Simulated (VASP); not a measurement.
# Sr in VASP: single point with PBE

Aim: the single point of Sr with PBE.

Program: VASP 6.6.1. These are calculated values, not measurements. Logs are shortened: lines on timing, memory, paths and dates and some standing lists are left out, and cuts for length are marked.

## 1. The cell of the first run

The cell holds a sublattice, 1 atom: a = 4.090 Å, b = 4.090 Å, c = 4.668 Å, α = 90.00°, β = 90.00°, γ = 120.00°.

## 2. Single point, PBE

File INCAR:

```
SYSTEM = Sr
PREC     = Accurate       ! precision mode
ENCUT    = 400            ! plane-wave cutoff, eV
EDIFF    = 1E-6           ! SCF threshold, eV
ISMEAR   = 0              ! smearing method
SIGMA    = 0.1            ! smearing width, eV
LREAL    = .False.        ! projectors in reciprocal space
LASPH    = .True.         ! aspherical terms in the spheres
NELM     = 120            ! most SCF steps
ALGO     = Normal         ! electronic algorithm
ISIF     = 2              ! what is computed and relaxed
LWAVE    = .False.        ! write WAVECAR
LCHARG   = .True.         ! write CHGCAR
GGA      = PE             ! functional
LELF     = .True.         ! ELF
LVHAR    = .True.       
NBANDS   = 11             ! bands
GGA_COMPAT= .False.
```

File KPOINTS:

```
Automatic mesh
0
Gamma
  9 9 8
  0 0 0
```

File POSCAR:

```
Sr
1.0
    4.0896135715      0.0000000000      0.0000000000
   -2.0448067858      3.5417092446      0.0000000000
    0.0000000000      0.0000000000      4.6678624300
Sr
1
Direct
    0.0000000000      0.0000000000      0.0000000000
```

Potentials or basis: VASP PAW PBE potentials, release 64 (Sr_sv).

Launch:

```
> cat potpaw_PBE.64/Sr_sv/POTCAR > POTCAR
> mpirun -np 1 vasp_std > vasp.out
```

OUTCAR:

```text
SYSTEM = Sr
   PREC = Accurate
   ENCUT = 400
   EDIFF = 1E-6
   ISMEAR = 0
   LREAL = .False.
   LASPH = .True.
   NELM = 120
   ISIF = 2
   GGA = PE

 ion  position               nearest neighbor table
   1  0.000  0.000  0.000-

  LATTYP: Found a hexagonal cell.
 ALAT       =     4.0896135715
 C/A-ratio  =     1.1413944981

  Lattice vectors:

 A1 = (   4.0896135715,   0.0000000000,   0.0000000000)
 A2 = (  -2.0448067858,   3.5417092446,   0.0000000000)
 A3 = (   0.0000000000,   0.0000000000,   4.6678624300)

Analysis of symmetry for initial positions (statically):
=====================================================================
 Subroutine PRICEL returns:
 Original cell was already a primitive cell.

 Routine SETGRP: Setting up the symmetry group for a
 hexagonal supercell.

 Subroutine GETGRP returns: Found 24 space group operations
 (whereof 24 operations were pure point group operations)
 out of a pool of 24 trial point group operations.

The static configuration has the point symmetry D_6h.

Analysis of symmetry for dynamics (positions and initial velocities):
=====================================================================
 Subroutine PRICEL returns:
 Original cell was already a primitive cell.

 Routine SETGRP: Setting up the symmetry group for a
 hexagonal supercell.

 Subroutine GETGRP returns: Found 24 space group operations
 (whereof 24 operations were pure point group operations)
 out of a pool of 24 trial point group operations.

The dynamic configuration has the point symmetry D_6h.

 Subroutine INISYM returns: Found 24 space group operations
 (whereof 24 operations are pure point group operations),
 and found     1 'primitive' translations

----------------------------------------------------------------------------------------

                                     Primitive cell

  volume of cell :      67.6104

  direct lattice vectors                    reciprocal lattice vectors
     4.089613572  0.000000000  0.000000000     0.244521880  0.141174773  0.000000000
    -2.044806786  3.541709245  0.000000000     0.000000000  0.282349547  0.000000000
     0.000000000  0.000000000  4.667862430     0.000000000  0.000000000  0.214230821

  length of vectors
     4.089613572  4.089613572  4.667862430     0.282349547  0.282349547  0.214230821

  position of ions in fractional coordinates (direct lattice)
     0.000000000  0.000000000  0.000000000

  ion indices of the primitive-cell ions
   primitive index   ion index
                 1           1

----------------------------------------------------------------------------------------

 KPOINTS: Automatic mesh

Automatic generation of k-mesh.
 Grid dimensions read from file:
 generate k-points for:    9    9    8

 Generating k-lattice:

  Cartesian coordinates                     Fractional coordinates (reciprocal lattice)
     0.027169098  0.015686086  0.000000000     0.111111111 -0.000000000  0.000000000
     0.000000000  0.031372172  0.000000000     0.000000000  0.111111111  0.000000000
     0.000000000  0.000000000  0.026778853     0.000000000  0.000000000  0.125000000

  Length of vectors
     0.031372172  0.031372172  0.026778853

  Shift w.r.t. Gamma in fractional coordinates (k-lattice)
     0.000000000  0.000000000  0.000000000

 Subroutine IBZKPT returns following result:
 ===========================================

 Found     60 irreducible k-points:

 Following reciprocal coordinates:
            Coordinates               Weight
  0.000000  0.000000  0.000000      1.000000
  0.111111  0.000000  0.000000      6.000000
  0.222222 -0.000000  0.000000      6.000000
  0.333333  0.000000  0.000000      6.000000
  0.444444 -0.000000  0.000000      6.000000
  0.111111  0.111111  0.000000      6.000000
[... 16 lines left out ...]
  0.333333  0.222222  0.125000     24.000000
  0.333333  0.333333  0.125000      4.000000
 [... further k-points ...]
   k-points           NKPTS =     60   k-points in BZ     NKDIM =     60   number of bands    NBANDS=     11
   number of dos      NEDOS =    301   number of ions     NIONS =      1
   total plane-waves  NPLWV =  23520
   dimension x,y,z NGX =    28 NGY =   28 NGZ =   30
   dimension x,y,z NGXF=    56 NGYF=   56 NGZF=   60
   ions per type =               1
   NGX,Y,Z   is equivalent  to a cutoff of  11.38, 11.38, 10.68 a.u.
   NGXF,Y,Z  is equivalent  to a cutoff of  22.76, 22.76, 21.37 a.u.
 SYSTEM =  Sr
   PREC   = accura    normal or accurate (medium, high low for compatibility)
   ISTART =      0    job   : 0-new  1-cont  2-samecut
   ICHARG =      2    charge: 1-file 2-atom 10-const
   ISPIN  =      1    spin polarized calculation?
   LNONCOLLINEAR =      F non collinear calculations
   LSORBIT =      F    spin-orbit coupling
   LASPH  =      T    aspherical Exc in radial PAW
   ENCUT  =  400.0 eV  29.40 Ry    5.42 a.u.   6.67  6.67  7.61*2*pi/ulx,y,z
   NELM   =    120;   NELMIN=  2; NELMDL= -5     # of ELM steps
   EDIFF  = 0.1E-05   stopping-criterion for ELM
   LREAL  =      F    real-space projection
   EDIFFG = 0.1E-04   stopping-criterion for IOM
   NSW    =      0    number of steps for IOM
   IBRION =     -1    ionic relax: 0-MD 1-quasi-New 2-CG
   NFREE  =      0    steps in history (QN), initial steepest desc. (CG)
   ISIF   =      2    stress and relaxation
   ISYM   =      2    0-nonsym 1-usesym 2-fastsym
   POTIM  = 0.5000    time-step for ionic-motion
   TEBEG  =    0.0;   TEEND  =   0.0 temperature during run
   PSTRESS=    0.0 pullay stress
   NELECT =      10.0000    total number of electrons
   NUPDOWN=      -1.0000    fix difference up-down
   EMIN   =  10.00;   EMAX   =-10.00  energy-range for DOS
   EFERMI =   0.00;   METHOD = LEGACY
   ISMEAR =     0;   SIGMA  =   0.10  broadening in eV -4-tet -1-fermi 0-gaus
   EFERMI_NEDOS =   21; number of points for ismear=-14 and -15
   IALGO  =     38    algorithm
   IMIX   =      4    mixing-type and parameters
     AMIX     =   0.40;   BMIX     =  1.00
     AMIX_MAG =   1.60;   BMIX_MAG =  1.00
  volume/ion in A,a.u.               =      67.61       456.26
  Fermi-wavevector in a.u.,A,eV,Ry     =   0.865772  1.636073 10.198409  0.749562
  Thomas-Fermi vector in A             =   1.984064
   LORBIT       =      0    0 simple, 1 ext, 2 COOP (PROOUT), +10 PAW based schemes
   GGA     = PE    functional components
   LHFCALC =     F    Hartree Fock is set to
   AEXX    =    0.0000 exact exchange contribution
   IVDW    =     0    specifies the selected vdW correction
   LEPSILON=     F    determine dielectric tensor
   LRPA    =     F    only Hartree local field effects (RPA)
 non-spin polarized calculation
 Gauss-broadening in eV      SIGMA  =   0.10
  energy-cutoff  :      400.00
  volume of cell :       67.61
 maximum number of plane-waves:      1245
 NGX is ok and might be reduce to    28
   NGX = 13   NGY = 13   NGZ = 15

 number of electron      10.0000000 magnetization

 Free energy of the ion-electron system (eV)
  ---------------------------------------------------
  ext. energy  EPLUGINS =         0.00000000
  ---------------------------------------------------
  free energy    TOTEN  =        -1.28800733 eV

  energy without entropy =       -1.28016725  energy(sigma->0) =       -1.28408729

 E-fermi :   0.8397     XC(G=0):  -6.6950

 val. band max:        0.8335192511   @ k =   0.3333   0.1111   0.5000
 cond. band min:       0.8472700931   @ k =   0.2222   0.2222   0.5000
 fundamental gap:      0.0137508420
 Fermi energy:         0.8396877419

 k-point     1 :       0.0000    0.0000    0.0000
  band No.  band energies     occupation
      1     -36.0990      2.00000
      2     -18.0772      2.00000
      3     -17.9447      2.00000
      4     -17.9447      2.00000
      5      -2.4158      2.00000
      6       1.4782      0.00000
      7       3.1929      0.00000
      8       3.1929      0.00000
      9       5.0817      0.00000
     10       5.1650      0.00000
     11       5.1650      0.00000

 k-point     2 :       0.1111    0.0000    0.0000
  band No.  band energies     occupation
      1     -36.0971      2.00000
      2     -18.0739      2.00000
      3     -17.9715      2.00000
      4     -17.9509      2.00000
      5      -2.2221      2.00000
      6       1.5991      0.00000
      7       2.8764      0.00000
      8       3.3803      0.00000
      9       4.2324      0.00000
     10       5.1025      0.00000
     11       6.1484      0.00000

 k-point     3 :       0.2222   -0.0000    0.0000
  band No.  band energies     occupation
      1     -36.0922      2.00000
      2     -18.0655      2.00000
      3     -18.0387      2.00000
      4     -17.9667      2.00000
      5      -1.6748      2.00000
      6       1.8790      0.00000
      7       2.2796      0.00000
      8       3.5344      0.00000
      9       3.9239      0.00000
     10       4.9523      0.00000
     11       7.1876      0.00000

 k-point     4 :       0.3333    0.0000    0.0000
  band No.  band energies     occupation
      1     -36.0867      2.00000
      2     -18.1136      2.00000
      3     -18.0559      2.00000
      4     -17.9845      2.00000
      5      -0.8798      2.00000
      6       1.6117      0.00000
      7       2.2479      0.00000
      8       3.0564      0.00000
      9       4.7577      0.00000
     10       4.7938      0.00000
     11       6.3933      0.00000
[... 239 lines left out ...]
 k-point    22 :       0.2222    0.2222    0.1250
  band No.  band energies     occupation
      1     -36.0842      2.00000
      2     -18.1167      2.00000
      3     -18.0570      2.00000
      4     -18.0217      2.00000
      5      -0.2891      2.00000
      6       1.5321      0.00000
      7       2.3546      0.00000
      8       2.8528      0.00000
      9       4.0498      0.00000
     10       5.0344      0.00000
     11       6.4647      0.00000

 k-point    23 :       0.3333    0.2222    0.1250
  band No.  band energies     occupation
      1     -36.0814      2.00000
      2     -18.1335      2.00000
      3     -18.0521      2.00000
      4     -18.0510      2.00000
      5       0.5567      1.99994
      6       1.2363      0.00000
      7       2.2291      0.00000
      8       2.8607      0.00000
      9       3.6689      0.00000
     10       5.3707      0.00000
     11       6.0648      0.00000

 k-point    24 :       0.3333    0.3333    0.1250
  band No.  band energies     occupation
      1     -36.0804      2.00000
      2     -18.1005      2.00000
      3     -18.1005      2.00000
      4     -18.0503      2.00000
      5       1.1713      0.00000
      6       1.1713      0.00000
      7       1.8848      0.00000
      8       3.1706      0.00000
      9       3.1706      0.00000
     10       5.1994      0.00000
     11       6.2124      0.00000

 [... further k-points ...]
[... 5 lines left out ...]
  --------------------------------------------------------------------------------------
  -------------------------------------------------------------------------------------
  Total        0.2936430      0.2936430     -0.9652525     -0.0000000      0.0000000      0.0000000
  in kB        6.9585213      6.9585213    -22.8737978     -0.0000000      0.0000000      0.0000000
  external PRESSURE =      -2.9855851 kB  Pullay stress =       0.0000000 kB

 VOLUME and BASIS-vectors are now :
 -----------------------------------------------------------------------------
  energy-cutoff  :      400.00
  volume of cell :       67.61
      direct lattice vectors                 reciprocal lattice vectors
     4.089613572  0.000000000  0.000000000     0.244521880  0.141174773  0.000000000
    -2.044806786  3.541709245  0.000000000     0.000000000  0.282349547  0.000000000
     0.000000000  0.000000000  4.667862430     0.000000000  0.000000000  0.214230821

 POSITION                                       TOTAL-FORCE (eV/Angst)
 -----------------------------------------------------------------------------------
      0.00000      0.00000      0.00000         0.000000      0.000000      0.000000
 -----------------------------------------------------------------------------------
    total drift:                               -0.000000     -0.000000     -0.000000

  FREE ENERGIE OF THE ION-ELECTRON SYSTEM (eV)
  ---------------------------------------------------
  free  energy   TOTEN  =        -1.2880073302 eV

  energy  without entropy=       -1.2801672476  energy(sigma->0) =       -1.28408729
```

Wall time 27 s (1 thread of Intel Xeon 8259CL, shared host); peak memory 0.17 GiB.

Results:

| Quantity | Value |
| --- | --- |
| Free energy | -1.2880 eV |
| Pressure | -0.3 GPa |
| Band gap on the k mesh | zero (band 5 reaches 1.71 eV, above the bottom of band 6 at 0.19 eV) |

Levels at points of the mesh, in eV from the Fermi level:
```
           k point  band 1  band 2  band 3  band 4  band 5  band 6  band 7  band 8  band 9  band 10
(0.00, 0.00, 0.00)  -36.94  -18.92  -18.78  -18.78   -3.26    0.64    2.35    2.35    4.24     4.33
(0.00, 0.00, 0.50)  -36.94  -18.96  -18.78  -18.78   -2.07   -0.65    2.49    2.49    3.77     3.77
```
